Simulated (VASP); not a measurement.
# SnO (P4/nmm) in VASP: single point with HSE06

Aim: the single point of SnO with HSE06.

All numbers are computed with VASP 6.6.1; they aren't measurements. Logs are shortened: lines on timing, memory, paths and dates and some standing lists are left out, and cuts for length are marked.

**1. The cell of the first run**

The structure is tetragonal, space group P4/nmm (No. 129). The conventional cell has a = 3.793 Å, b = 3.793 Å, c = 4.568 Å, α = 90.00°, β = 90.00°, γ = 90.00°. Sn (site symmetry 4mm) has 4 O at 2.21 Å within 2.9 Å. O (site symmetry -4m2) has 4 Sn at 2.21 Å and 4 O at 2.68 Å within 2.9 Å.

**2. Single point, HSE06 (uniaxial z strain -4.0%)**

The input, POSCAR:

```
SnO
1.0
    3.7925880617      0.0000000000      0.0000000000
    0.0000000000      3.7925880617      0.0000000000
    0.0000000000      0.0000000000      4.5680517387
Sn O
2 2
Direct
    0.0000000000      0.5000000000      0.2493020738
    0.5000000000      0.0000000000      0.7506979262
    0.5000000000      0.5000000000      0.0000000000
    0.0000000000      0.0000000000      0.0000000000
```

The input, INCAR.step1:

```
SYSTEM = SnO
PREC     = Accurate       ! precision mode
ENCUT    = 520            ! plane-wave cutoff, eV
EDIFF    = 1E-5           ! SCF threshold, eV
ISMEAR   = -1             ! smearing method
SIGMA    = 0.02           ! smearing width, eV
LREAL    = .FALSE.        ! projectors in reciprocal space
LASPH    = .TRUE.         ! aspherical terms in the spheres
NELM     = 100            ! most SCF steps
ALGO     = Normal         ! electronic algorithm
ISIF     = 2              ! what is computed and relaxed
LWAVE    = .TRUE.         ! write WAVECAR
LCHARG   = .FALSE.        ! write CHGCAR
GGA      = PE             ! functional
NBANDS   = 28             ! bands
KPAR     = 2
```

The input, INCAR.step2:

```
SYSTEM = SnO
PREC     = Accurate       ! precision mode
ENCUT    = 520            ! plane-wave cutoff, eV
EDIFF    = 1E-6           ! SCF threshold, eV
ISMEAR   = -1             ! smearing method
SIGMA    = 0.02           ! smearing width, eV
LREAL    = .FALSE.        ! projectors in reciprocal space
LASPH    = .TRUE.         ! aspherical terms in the spheres
NELM     = 100            ! most SCF steps
ALGO     = Normal         ! electronic algorithm
ISIF     = 2              ! what is computed and relaxed
LWAVE    = .FALSE.        ! write WAVECAR
LCHARG   = .FALSE.        ! write CHGCAR
GGA      = PE             ! functional
LHFCALC  = .TRUE.         ! exact exchange
HFSCREEN = 0.2079         ! screening, 1/A
PRECFOCK = Normal       
ISTART   = 1            
NBANDS   = 28             ! bands
KPAR     = 2
```

The input, KPOINTS:

```
Automatic mesh
0
G
  4 4 4
  0 0 0
```

Potentials or basis: VASP PAW PBE potentials, release 64 (Sn_d, O).

On the command line:

```bash
cat potpaw_PBE.64/Sn_d/POTCAR potpaw_PBE.64/O/POTCAR > POTCAR
cp INCAR.step1 INCAR
mpirun -np 2 vasp_std > vasp.out
cp INCAR.step2 INCAR
mpirun -np 2 vasp_std > vasp.out
```

OUTCAR:

```text
SYSTEM = SnO
   PREC = Accurate
   ENCUT = 520
   EDIFF = 1E-6
   ISMEAR = -1
   LREAL = .FALSE.
   LASPH = .TRUE.
   NELM = 100
   ISIF = 2
   GGA = PE
   LHFCALC = .TRUE.
   HFSCREEN = 0.2079
   PRECFOCK = Normal
   ISTART = 1

 ion  position               nearest neighbor table
   1  0.000  0.500  0.249-   3 2.21   4 2.21   4 2.21   3 2.21   2 3.52   2 3.52   2 3.52   2 3.52
                             2 3.53   2 3.53   2 3.53   2 3.53
   2  0.500  0.000  0.751-   3 2.21   4 2.21   3 2.21   4 2.21   1 3.52   1 3.52   1 3.52   1 3.52
                             1 3.53   1 3.53   1 3.53   1 3.53
   3  0.500  0.500  0.000-   1 2.21   2 2.21   2 2.21   1 2.21
   4  0.000  0.000  0.000-   1 2.21   2 2.21   1 2.21   2 2.21

  LATTYP: Found a simple tetragonal cell.
 ALAT       =     3.7925880617
 C/A-ratio  =     1.2044682060

  Lattice vectors:

 A1 = (   3.7925880617,   0.0000000000,   0.0000000000)
 A2 = (   0.0000000000,   3.7925880617,   0.0000000000)
 A3 = (   0.0000000000,   0.0000000000,   4.5680517387)

Analysis of symmetry for initial positions (statically):
=====================================================================
 Subroutine PRICEL returns:
 Original cell was already a primitive cell.

 Routine SETGRP: Setting up the symmetry group for a
 simple tetragonal supercell.

 Subroutine GETGRP returns: Found 16 space group operations
 (whereof  8 operations were pure point group operations)
 out of a pool of 16 trial point group operations.

The static configuration has the point symmetry D_2d.
 The point group associated with its full space group is D_4h.

Analysis of symmetry for dynamics (positions and initial velocities):
=====================================================================
 Subroutine PRICEL returns:
 Original cell was already a primitive cell.

 Routine SETGRP: Setting up the symmetry group for a
 simple tetragonal supercell.

 Subroutine GETGRP returns: Found 16 space group operations
 (whereof  8 operations were pure point group operations)
 out of a pool of 16 trial point group operations.

The dynamic configuration has the point symmetry D_2d.
 The point group associated with its full space group is D_4h.

 Subroutine INISYM returns: Found 16 space group operations
 (whereof  8 operations are pure point group operations),
 and found     1 'primitive' translations

----------------------------------------------------------------------------------------

                                     Primitive cell

  volume of cell :      65.7056

  direct lattice vectors                    reciprocal lattice vectors
     3.792588062  0.000000000  0.000000000     0.263672190  0.000000000  0.000000000
     0.000000000  3.792588062  0.000000000     0.000000000  0.263672190  0.000000000
     0.000000000  0.000000000  4.568051739     0.000000000  0.000000000  0.218911706

  length of vectors
     3.792588062  3.792588062  4.568051739     0.263672190  0.263672190  0.218911706

  position of ions in fractional coordinates (direct lattice)
     0.000000000  0.500000000  0.249302074
     0.500000000  0.000000000  0.750697926
     0.500000000  0.500000000  0.000000000
     0.000000000  0.000000000  0.000000000

  ion indices of the primitive-cell ions
   primitive index   ion index
                 1           1
                 2           2
                 3           3
                 4           4

----------------------------------------------------------------------------------------

 KPOINTS: Automatic mesh

Automatic generation of k-mesh.
 Grid dimensions read from file:
 generate k-points for:    4    4    4

 Generating k-lattice:

  Cartesian coordinates                     Fractional coordinates (reciprocal lattice)
     0.065918048  0.000000000  0.000000000     0.250000000  0.000000000  0.000000000
     0.000000000  0.065918048  0.000000000     0.000000000  0.250000000  0.000000000
     0.000000000  0.000000000  0.054727927     0.000000000  0.000000000  0.250000000

  Length of vectors
     0.065918048  0.065918048  0.054727927

  Shift w.r.t. Gamma in fractional coordinates (k-lattice)
     0.000000000  0.000000000  0.000000000

 Subroutine IBZKPT returns following result:
 ===========================================

 Found     18 irreducible k-points:

 Following reciprocal coordinates:
            Coordinates               Weight
  0.000000  0.000000  0.000000      1.000000
  0.250000  0.000000  0.000000      4.000000
  0.500000  0.000000  0.000000      2.000000
  0.250000  0.250000  0.000000      4.000000
  0.500000  0.250000  0.000000      4.000000
  0.500000  0.500000  0.000000      1.000000
[... 10 lines left out ...]
  0.500000  0.250000  0.500000      4.000000
  0.500000  0.500000  0.500000      1.000000
   k-points           NKPTS =     18   k-points in BZ     NKDIM =     64   number of bands    NBANDS=     28
   number of dos      NEDOS =    301   number of ions     NIONS =      4
   total plane-waves  NPLWV =  28224
   dimension x,y,z NGX =    28 NGY =   28 NGZ =   36
   dimension x,y,z NGXF=    56 NGYF=   56 NGZF=   72
   ions per type =               2   2
   NGX,Y,Z   is equivalent  to a cutoff of  12.27, 12.27, 13.10 a.u.
   NGXF,Y,Z  is equivalent  to a cutoff of  24.55, 24.55, 26.20 a.u.
 SYSTEM =  SnO
   PREC   = accura    normal or accurate (medium, high low for compatibility)
   ISTART =      1    job   : 0-new  1-cont  2-samecut
   ICHARG =      0    charge: 1-file 2-atom 10-const
   ISPIN  =      1    spin polarized calculation?
   LNONCOLLINEAR =      F non collinear calculations
   LSORBIT =      F    spin-orbit coupling
   LASPH  =      T    aspherical Exc in radial PAW
   ENCUT  =  520.0 eV  38.22 Ry    6.18 a.u.   7.05  7.05  8.49*2*pi/ulx,y,z
   NELM   =    100;   NELMIN=  2; NELMDL=  0     # of ELM steps
   EDIFF  = 0.1E-05   stopping-criterion for ELM
   LREAL  =      F    real-space projection
   EDIFFG = 0.1E-04   stopping-criterion for IOM
   NSW    =      0    number of steps for IOM
   IBRION =     -1    ionic relax: 0-MD 1-quasi-New 2-CG
   NFREE  =      0    steps in history (QN), initial steepest desc. (CG)
   ISIF   =      2    stress and relaxation
   ISYM   =      3    0-nonsym 1-usesym 2-fastsym
   POTIM  = 0.5000    time-step for ionic-motion
   TEBEG  =    0.0;   TEEND  =   0.0 temperature during run
   PSTRESS=    0.0 pullay stress
   NELECT =      40.0000    total number of electrons
   NUPDOWN=      -1.0000    fix difference up-down
   EMIN   =  10.00;   EMAX   =-10.00  energy-range for DOS
   EFERMI =   0.00;   METHOD = LEGACY
   ISMEAR =    -1;   SIGMA  =   0.02  broadening in eV -4-tet -1-fermi 0-gaus
   EFERMI_NEDOS =   21; number of points for ismear=-14 and -15
   IALGO  =     38    algorithm
   IMIX   =      1    mixing-type and parameters
     AMIX     =   0.40;   BMIX     =  1.00
     AMIX_MAG =   1.60;   BMIX_MAG =  1.00
  volume/ion in A,a.u.               =      16.43       110.85
  Fermi-wavevector in a.u.,A,eV,Ry     =   1.387482  2.621961 26.192663  1.925106
  Thomas-Fermi vector in A             =   2.511699
   LORBIT       =      0    0 simple, 1 ext, 2 COOP (PROOUT), +10 PAW based schemes
   GGA     = PE    functional components
   LHFCALC =     T    Hartree Fock is set to
   PRECFOCK=normal    Normal, Fast or Accurate (Low or Medium for compatibility)
   ENCUT4O =  -1.0   cutoff for four orbital integrals eV
   NKREDX  =     1    reduce k-point grid by
   NKREDY  =     1    reduce k-point grid by
   NKREDZ  =     1    reduce k-point grid by
   AEXX    =    0.2500 exact exchange contribution
   HFSCREEN=    0.2079 screening length (either q_TF or 0.3 A-1)
   HFSCREENC=   0.2079 screening length for correlation (either q_TF or 0.3 A-1)
   ENCUTFOCK=  -1.0 apply spherical cutoff to Coloumb kernel
   IVDW    =     0    specifies the selected vdW correction
   LEPSILON=     F    determine dielectric tensor
   LRPA    =     F    only Hartree local field effects (RPA)
 non-spin polarized calculation
  energy-cutoff  :      520.00
  volume of cell :       65.71
 maximum number of plane-waves:      1782
  NGX = 24; NGY = 24; NGZ = 28

 number of electron      40.0000004 magnetization

 Free energy of the ion-electron system (eV)
  ---------------------------------------------------
  ext. energy  EPLUGINS =         0.00000000
  ---------------------------------------------------
  free energy    TOTEN  =       -27.94331967 eV

  energy without entropy =      -27.94226324  energy(sigma->0) =      -27.94279145

 E-fermi :   7.7890     XC(G=0):  -8.7724

 val. band max:        7.3194859812   @ k =   0.0000   0.0000   0.2500
 cond. band min:       7.7927837831   @ k =   0.5000   0.5000   0.0000
 fundamental gap:      0.4732978018
 Fermi energy:         7.7889904471

 k-point     1 :       0.0000    0.0000    0.0000
  band No.  band energies     occupation
      1     -16.7565      2.00000
      2     -16.1946      2.00000
      3     -16.1946      2.00000
      4     -16.1826      2.00000
      5     -16.1263      2.00000
      6     -16.1248      2.00000
[... 20 lines left out ...]
     27      15.1720      0.00000
     28      15.3411      0.00000

 k-point     2 :       0.2500    0.0000    0.0000
  band No.  band energies     occupation
      1     -16.7178      2.00000
      2     -16.3458      2.00000
      3     -16.1812      2.00000
      4     -16.1721      2.00000
      5     -16.1511      2.00000
      6     -16.1263      2.00000
[... 20 lines left out ...]
     27      15.5570      0.00000
     28      18.9163      0.00000

 k-point     3 :       0.5000    0.0000    0.0000
  band No.  band energies     occupation
      1     -16.5994      2.00000
      2     -16.5994      2.00000
      3     -16.1503      2.00000
      4     -16.1503      2.00000
      5     -16.1286      2.00000
      6     -16.1286      2.00000
[... 430 lines left out ...]
      3     -16.1640      2.00000
      4     -16.1640      2.00000
      5     -16.1248      2.00000
      6     -16.1248      2.00000
[... 20 lines left out ...]
     27      19.6287      0.00000
     28      19.6287      0.00000

 k-point    18 :       0.5000    0.5000    0.5000
  band No.  band energies     occupation
      1     -16.6533      2.00000
      2     -16.6533      2.00000
      3     -16.1293      2.00000
      4     -16.1293      2.00000
      5     -16.1209      2.00000
      6     -16.1209      2.00000
[... 20 lines left out ...]
     27      19.9270      0.00000
     28      19.9270      0.00000

------------------------ aborting loop because EDIFF is reached ----------------------------------------

  FORCE on cell =-STRESS in cart. coord.  units (eV):
  Direction    XX          YY          ZZ          XY          YZ          ZX
  --------------------------------------------------------------------------------------
  -------------------------------------------------------------------------------------
  Total        0.4787410      0.4787410      1.4785247      0.0000000     -0.0000000      0.0000000
  in kB       11.6737085     11.6737085     36.0526172      0.0000000     -0.0000000      0.0000000
  external PRESSURE =      19.8000114 kB  Pullay stress =       0.0000000 kB

 VOLUME and BASIS-vectors are now :
 -----------------------------------------------------------------------------
  energy-cutoff  :      520.00
  volume of cell :       65.71
      direct lattice vectors                 reciprocal lattice vectors
     3.792588062  0.000000000  0.000000000     0.263672190  0.000000000  0.000000000
     0.000000000  3.792588062  0.000000000     0.000000000  0.263672190  0.000000000
     0.000000000  0.000000000  4.568051739     0.000000000  0.000000000  0.218911706

 POSITION                                       TOTAL-FORCE (eV/Angst)
 -----------------------------------------------------------------------------------
      0.00000      1.89629      1.13882         0.000000      0.000000      0.020770
      1.89629      0.00000      3.42923         0.000000      0.000000     -0.020770
      1.89629      1.89629      0.00000         0.000000     -0.000000      0.000000
      0.00000      0.00000      0.00000         0.000000      0.000000      0.000000
 -----------------------------------------------------------------------------------
    total drift:                                0.000001      0.000001      0.000001

  FREE ENERGIE OF THE ION-ELECTRON SYSTEM (eV)
  ---------------------------------------------------
  free  energy   TOTEN  =       -27.9433196675 eV

  energy  without entropy=      -27.9422632361  energy(sigma->0) =      -27.94279145
```

It took 74 min on 2 MPI ranks of AMD EPYC 7R43 (Zen 3), shared host; peak memory 0.28 GiB.

Results:

```yaml
Free_energy: -27.9433 eV
Pressure: 2.0 GPa
Largest_force: 0.021 eV/Å
Band_gap_on_the_k_mesh: zero (bands 20 and 21 overlap by 0.04 eV)
```

Forces on the atoms (eV/Å):
```
Sn   0.000  0.000  0.021
Sn   0.000  0.000 -0.021
O    0.000  0.000  0.000
O    0.000  0.000  0.000
```

Levels at points of the mesh, in eV from the Fermi level:
| k point | band 17 | band 18 | band 19 | band 20 | band 21 | band 22 | band 23 | band 24 |
| --- | --- | --- | --- | --- | --- | --- | --- | --- |
| (0.00, 0.00, 0.00) | -4.60 | -4.31 | -4.31 | 0.05 | 2.99 | 5.04 | 5.04 | 5.70 |
| (0.50, 0.00, 0.00) | -6.15 | -6.15 | -3.47 | -3.47 | 4.22 | 4.22 | 6.64 | 6.64 |
| (0.50, 0.50, 0.00) | -3.58 | -3.58 | -2.27 | -2.27 | 0.00 | 0.00 | 5.24 | 5.24 |
| (0.00, 0.00, 0.50) | -4.32 | -4.32 | -2.85 | -2.68 | 2.25 | 3.08 | 3.08 | 3.88 |
| (0.50, 0.00, 0.50) | -6.09 | -6.09 | -2.29 | -2.29 | 3.50 | 3.50 | 5.91 | 5.91 |
| (0.50, 0.50, 0.50) | -3.58 | -3.58 | -3.43 | -3.43 | 2.66 | 2.66 | 5.35 | 5.35 |

Caveat: the k points lie up to 0.41 Å⁻¹ apart; the cell differs from its parent crystal (uniaxial z strain -4.0%); the PAW data sets were made with another functional, which shifts forces and pressure a little; spin-orbit coupling is left out, which moves the levels of the heavy elements.

The gap in the log of VASP goes by the Fermi energy; the results here count the filled bands.